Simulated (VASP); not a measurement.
# Br (Fm-3m) in VASP: further runs, part 2 of 2

VASP 6.6.1. Earlier steps stand in the parts before.

### 4 Relaxation of cell and atoms, LDA, target pressure 35 GPa, at which the enthalpy is minimised

INCAR

```
ALGO     = Normal         # electronic algorithm
EDIFF    = 1E-7           # SCF threshold, eV
EDIFFG   = -0.005         # ionic threshold
ENCUT    = 500            # plane-wave cutoff, eV
GGA      = CA             # functional
GGA_COMPAT= False        
IBRION   = 2              # ionic algorithm
ISIF     = 3              # what is computed and relaxed
ISMEAR   = -1             # smearing method
LASPH    = True           # aspherical terms in the spheres
LCHARG   = False          # write CHGCAR
LREAL    = False          # projectors in reciprocal space
LWAVE    = False          # write WAVECAR
NELM     = 120            # most SCF steps
NELMIN   = 4            
NSW      = 60             # ionic steps
PREC     = Accurate       # precision mode
PSTRESS  = 350.0        
SIGMA    = 0.1            # smearing width, eV
```

KPOINTS

```
k-points
0
Gamma
  15 15 15
```

POSCAR

```
Br
1.0
    0.0000000000      2.0215548868      2.0215548868
    2.0215548868      0.0000000000      2.0215548868
    2.0215548868      2.0215548868      0.0000000000
Br
1
Direct
    0.0000000000      0.0000000000      0.0000000000
```

Potentials or basis: VASP PAW LDA potentials, release 64 (Br).

Run with:

```bash
$ cat potpaw_LDA.64/Br/POTCAR > POTCAR
$ mpirun -np 1 vasp_std > vasp.out
```

OUTCAR:

```text
EDIFF = 1E-7
   EDIFFG = -0.005
   ENCUT = 500
   GGA = CA
   IBRION = 2
   ISIF = 3
   ISMEAR = -1
   LASPH = True
   LREAL = False
   NELM = 120
   NELMIN = 4
   NSW = 60
   PREC = Accurate
   PSTRESS = 350.0

 ion  position               nearest neighbor table
   1  0.000  0.000  0.000-

  LATTYP: Found a face centered cubic cell.
 ALAT       =     4.0431097736

  Lattice vectors:

 A1 = (   0.0000000000,   2.0215548868,   2.0215548868)
 A2 = (   2.0215548868,   0.0000000000,   2.0215548868)
 A3 = (   2.0215548868,   2.0215548868,   0.0000000000)

Analysis of symmetry for initial positions (statically):
=====================================================================
 Subroutine PRICEL returns:
 Original cell was already a primitive cell.

 Routine SETGRP: Setting up the symmetry group for a
 face centered cubic supercell.

 Subroutine GETGRP returns: Found 48 space group operations
 (whereof 48 operations were pure point group operations)
 out of a pool of 48 trial point group operations.

[... 162 lines left out ...]

 val. band max:        7.9088471073   @ k =   0.4000   0.2000   0.0667
 cond. band min:       7.9260519567   @ k =   0.3333   0.1333   0.0000
 fundamental gap:      0.0172048494
 Fermi energy:         7.9200511767

 k-point     1 :       0.0000    0.0000    0.0000
  band No.  band energies     occupation
      1     -11.5667      2.00000
      2       9.9847      0.00000
      3       9.9847      0.00000
      4       9.9847      0.00000
      5      19.8912      0.00000
      6      20.4039      0.00000
      7      20.4039      0.00000
[... 221 lines left out ...]
 k-point    24 :       0.2000    0.1333    0.0000
  band No.  band energies     occupation
      1     -10.6698      2.00000
      2       6.7604      1.99998
      3       8.5178      0.00506
      4       8.7091      0.00075
      5      17.5278      0.00000
      6      19.8752      0.00000
      7      22.2200      0.00000

 [... further k-points ...]

------------------------ aborting loop because EDIFF is reached ----------------------------------------

  FORCE on cell =-STRESS in cart. coord.  units (eV):
  Direction    XX          YY          ZZ          XY          YZ          ZX
  --------------------------------------------------------------------------------------
  -------------------------------------------------------------------------------------
  Total        3.6060724      3.6060724      3.6060724      0.0000000     -0.0000000     -0.0000000
  in kB      349.6700316    349.6700316    349.6700316      0.0000000     -0.0000000     -0.0000000
  external PRESSURE =      -0.3299684 kB  Pullay stress =     350.0000000 kB

 VOLUME and BASIS-vectors are now :
 -----------------------------------------------------------------------------
  energy-cutoff  :      500.00
  volume of cell :       16.52
      direct lattice vectors                 reciprocal lattice vectors
     0.000000000  2.021554887  2.021554887    -0.247334368  0.247334368  0.247334368
     2.021554887  0.000000000  2.021554887     0.247334368 -0.247334368  0.247334368
     2.021554887  2.021554887  0.000000000     0.247334368  0.247334368 -0.247334368

 POSITION                                       TOTAL-FORCE (eV/Angst)
 -----------------------------------------------------------------------------------
      0.00000      0.00000      0.00000        -0.000000     -0.000000     -0.000000
 -----------------------------------------------------------------------------------
    total drift:                                0.000000      0.000000     -0.000000

  FREE ENERGIE OF THE ION-ELECTRON SYSTEM (eV)
  ---------------------------------------------------
  free  energy   TOTEN  =        -1.1357944669 eV

  energy  without entropy=       -1.1108402321  energy(sigma->0) =       -1.12331735

  enthalpy is  TOTEN    =         2.4736807930 eV   P V=        3.6094752599

 reached required accuracy - stopping structural energy minimisation
```

It took 15 s on 1 thread of Intel Xeon (Emerald Rapids), shared host; peak memory 0.13 GiB.

What came out:

- Free energy: -1.1358 eV
- Pressure after relaxing: 35.0 GPa
- Band gap on the k mesh: zero (an odd number of electrons rules out a gap without spin polarisation)

Final structure:
```yaml
crystal:
  lattice:
    - [0.00000, 2.02155, 2.02155]
    - [2.02155, 0.00000, 2.02155]
    - [2.02155, 2.02155, 0.00000]
  atoms:
    - { symbol: Br, position: [0.00000, 0.00000, 0.00000] }
```

Caveat: the cell is relaxed towards a set pressure, so the run minimises the enthalpy, not the energy; an odd number of electrons without spin polarisation forces a metal; a magnetic or distorted state may lie lower.

### 5 Relaxation of cell and atoms, LDA, target pressure 35 GPa, at which the enthalpy is minimised

INCAR

```
PREC = Accurate
ENCUT = 500
EDIFF = 1E-7
ISMEAR = -1
SIGMA = 0.1
LREAL = False
LASPH = True
NELM = 120
ALGO = Normal
ISIF = 3
LWAVE = False
LCHARG = False
GGA = CA
IBRION = 2
NSW = 32
EDIFFG = -0.005
PSTRESS = 350.0
GGA_COMPAT = False
NELMIN = 4
```

KPOINTS

```
regular mesh
0
Gamma
  15 15 15
```

POSCAR

```
Br
1.0
    0.0000000000      2.0202574938      2.0202574938
    2.0202574938      0.0000000000      2.0202574938
    2.0202574938      2.0202574938      0.0000000000
Br
1
Direct
    0.0000000000      0.0000000000      0.0000000000
```

Run with:

```bash
$ cat potpaw_LDA.64/Br/POTCAR > POTCAR
$ mpirun -np 1 vasp_std > vasp.out
```

Wall time 17 s (1 thread of Intel Xeon 8481C, shared host); peak memory 0.14 GiB.

The run converged. Its results:

- Free energy: -1.1352 eV
- Relaxed volume: 16.52 Å³/atom
- Relaxed cell: a = 2.859 Å, b = 2.859 Å, c = 2.859 Å, α = 60.00°, β = 60.00°, γ = 60.00°
- Space group after relaxing (to 0.1 Å): Fm-3m (No. 225)
- Energy change on relaxing (the run minimises the enthalpy): -6.4 meV/atom
- Ionic steps: 3
- Pressure after relaxing: 35.0 GPa
- Band gap on the k mesh: zero (an odd number of electrons rules out a gap without spin polarisation)

The path:
```csv
step,energy change (eV),largest force (eV/Å),pressure (GPa),volume (Å³)
1,0.0000,0.0000,35.33,16.49
2,-0.0177,0.0000,34.40,16.57
3,-0.0064,0.0000,35.00,16.52
```

Final structure:
```yaml
crystal:
  lattice:
    - [0.00000, 2.02145, 2.02145]
    - [2.02145, 0.00000, 2.02145]
    - [2.02145, 2.02145, 0.00000]
  atoms:
    - { symbol: Br, position: [0.00000, 0.00000, 0.00000] }
```

Levels at points of the mesh, in eV from the Fermi level:
```csv
k point,band 1,band 2,band 3,band 4,band 5,band 6,band 7
"(0.00, 0.00, 0.00)",-19.49,2.07,2.07,2.07,11.97,12.48,12.48
```

Caveat: the cell is relaxed towards a set pressure, so the run minimises the enthalpy, not the energy; an odd number of electrons without spin polarisation forces a metal; a magnetic or distorted state may lie lower.

### 6 Single point, LDA

This run uses another cell than the first one, of 22.95 Å³/atom.

INCAR

```
SYSTEM = Br
  ALGO = Normal
  EDIFF = 1E-6
  ENCUT = 500
  GGA = CA
  GGA_COMPAT = .False.
  ISIF = 2
  ISMEAR = -1
  LASPH = .True.
  LCHARG = .False.
  LREAL = .False.
  LWAVE = .False.
  NBANDS = 10
  NELM = 120
  PREC = Accurate
  SIGMA = 0.1
```

KPOINTS

```
k-points
0
Gamma
  14 14 14
  0 0 0
```

POSCAR

```
Br
1.0
    0.0000000000      2.2554924193      2.2554924193
    2.2554924193      0.0000000000      2.2554924193
    2.2554924193      2.2554924193      0.0000000000
Br
1
Direct
    0.0000000000      0.0000000000      0.0000000000
```

Potentials or basis: VASP PAW LDA potentials, release 64 (Br).

Run with:

```bash
$ cat potpaw_LDA.64/Br/POTCAR > POTCAR
$ mpirun -np 1 vasp_std > vasp.out
```

Wall time 9.6 s (1 thread of Intel Xeon (Emerald Rapids), shared host); peak memory 0.14 GiB.

The run converged. Its results:

| Property | Result |
| --- | --- |
| Free energy | -1.6485 eV |
| Pressure | 0.1 GPa |
| Band gap on the k mesh | zero (an odd number of electrons rules out a gap without spin polarisation) |

Levels at points of the mesh, in eV from the Fermi level:
| k point | band 1 | band 2 | band 3 | band 4 | band 5 | band 6 | band 7 | band 8 | band 9 |
| --- | --- | --- | --- | --- | --- | --- | --- | --- | --- |
| (0.00, 0.00, 0.00) | -16.23 | 1.14 | 1.14 | 1.14 | 8.61 | 12.51 | 12.51 | 12.51 | 16.62 |
| (0.50, 0.00, 0.00) | -14.32 | -5.63 | 0.33 | 0.33 | 8.25 | 11.77 | 11.77 | 14.75 | 19.30 |
| (0.50, 0.50, 0.00) | -13.65 | -5.01 | -1.35 | -1.35 | 5.95 | 7.20 | 20.18 | 21.46 | 22.32 |

Caveat: an odd number of electrons without spin polarisation forces a metal; a magnetic or distorted state may lie lower.

### 7 Single point, LDA

INCAR

```
PREC = Accurate
ENCUT = 500
EDIFF = 1E-6
ISMEAR = -1
SIGMA = 0.1
LREAL = F
LASPH = T
NELM = 120
ALGO = Normal
ISIF = 2
LWAVE = F
LCHARG = T
GGA = CA
LELF = T
LVHAR = T
NBANDS = 10
GGA_COMPAT = F
```

KPOINTS

```
Automatic mesh
0
Gamma
  15 15 15
```

POSCAR

```
Br
1.0
    0.0000000000      2.0202574938      2.0202574938
    2.0202574938      0.0000000000      2.0202574938
    2.0202574938      2.0202574938      0.0000000000
Br
1
Direct
    0.0000000000      0.0000000000      0.0000000000
```

Potentials or basis: VASP PAW LDA potentials, release 64 (Br).

Run with:

```bash
$ cat potpaw_LDA.64/Br/POTCAR > POTCAR
$ mpirun -np 1 vasp_std > vasp.out
```

OUTCAR:

```text
PREC = Accurate
   ENCUT = 500
   EDIFF = 1E-6
   ISMEAR = -1
   LREAL = F
   LASPH = T
   NELM = 120
   ISIF = 2
   GGA = CA

 ion  position               nearest neighbor table
   1  0.000  0.000  0.000-

  LATTYP: Found a face centered cubic cell.
 ALAT       =     4.0405149876

  Lattice vectors:

 A1 = (   0.0000000000,   2.0202574938,   2.0202574938)
 A2 = (   2.0202574938,   0.0000000000,   2.0202574938)
 A3 = (   2.0202574938,   2.0202574938,   0.0000000000)

[... 489 lines left out ...]
     10      27.3200      0.00000

 [... further k-points ...]

------------------------ aborting loop because EDIFF is reached ----------------------------------------

  FORCE on cell =-STRESS in cart. coord.  units (eV):
  Direction    XX          YY          ZZ          XY          YZ          ZX
  --------------------------------------------------------------------------------------
  -------------------------------------------------------------------------------------
  Total        3.6384486      3.6384486      3.6384486      0.0000000     -0.0000000     -0.0000000
  in kB      353.4896076    353.4896076    353.4896076      0.0000000     -0.0000000     -0.0000000
  external PRESSURE =     353.4896076 kB  Pullay stress =       0.0000000 kB

 VOLUME and BASIS-vectors are now :
 -----------------------------------------------------------------------------
  energy-cutoff  :      500.00
  volume of cell :       16.49
      direct lattice vectors                 reciprocal lattice vectors
     0.000000000  2.020257494  2.020257494    -0.247493204  0.247493204  0.247493204
     2.020257494  0.000000000  2.020257494     0.247493204 -0.247493204  0.247493204
     2.020257494  2.020257494  0.000000000     0.247493204  0.247493204 -0.247493204

 POSITION                                       TOTAL-FORCE (eV/Angst)
 -----------------------------------------------------------------------------------
      0.00000      0.00000      0.00000         0.000000      0.000000     -0.000000
 -----------------------------------------------------------------------------------
    total drift:                                0.000000     -0.000000     -0.000000

  FREE ENERGIE OF THE ION-ELECTRON SYSTEM (eV)
  ---------------------------------------------------
  free  energy   TOTEN  =        -1.1288158849 eV

  energy  without entropy=       -1.1039492924  energy(sigma->0) =       -1.11638259
```

It took 11 s on 1 thread of Intel Xeon 8481C, shared host; peak memory 0.14 GiB.

What came out:

```
Free energy            : -1.1288 eV
Pressure               : 35.3 GPa
Band gap on the k mesh : zero (an odd number of electrons rules out a gap without spin polarisation)
```

Caveat: the cell stands under pressure; an odd number of electrons without spin polarisation forces a metal; a magnetic or distorted state may lie lower.

### 8 Summary

```tsv
task	cell	k mesh	gap on the mesh (eV)	pressure (GPa)
single point	a = 2.857 Å, angles 60.0°, 1 atom	15 × 15 × 15	none	35.3
single point	a = 2.859 Å, angles 60.0°, 1 atom	15 × 15 × 15	none	35.0
relaxation of cell and atoms	relaxed to 35 GPa from a = 2.859 Å, angles 60.0°, 1 atom	15 × 15 × 15	none	35.0
relaxation of cell and atoms	relaxed to 35 GPa from a = 2.857 Å, angles 60.0°, 1 atom	15 × 15 × 15	none	35.0
single point	a = 3.190 Å, angles 60.0°, 1 atom	14 × 14 × 14	none	0.1
```

Alike in all rows: level LDA; potentials or basis VASP PAW LDA potentials, release 64 (Br); no spin polarisation; cutoff (eV) 500; smearing fermi-dirac 0.1 eV.

Caveats: an odd number of electrons without spin polarisation forces a metal; a magnetic or distorted state may lie lower; the cell stands under pressure (at least some runs); the cell is relaxed towards a set pressure, so the run minimises the enthalpy, not the energy (at least some runs).

Total energies depend on the potentials used, so only differences within one code and one set of settings carry meaning.

The gap in the log of VASP goes by the Fermi energy; the results here count the filled bands.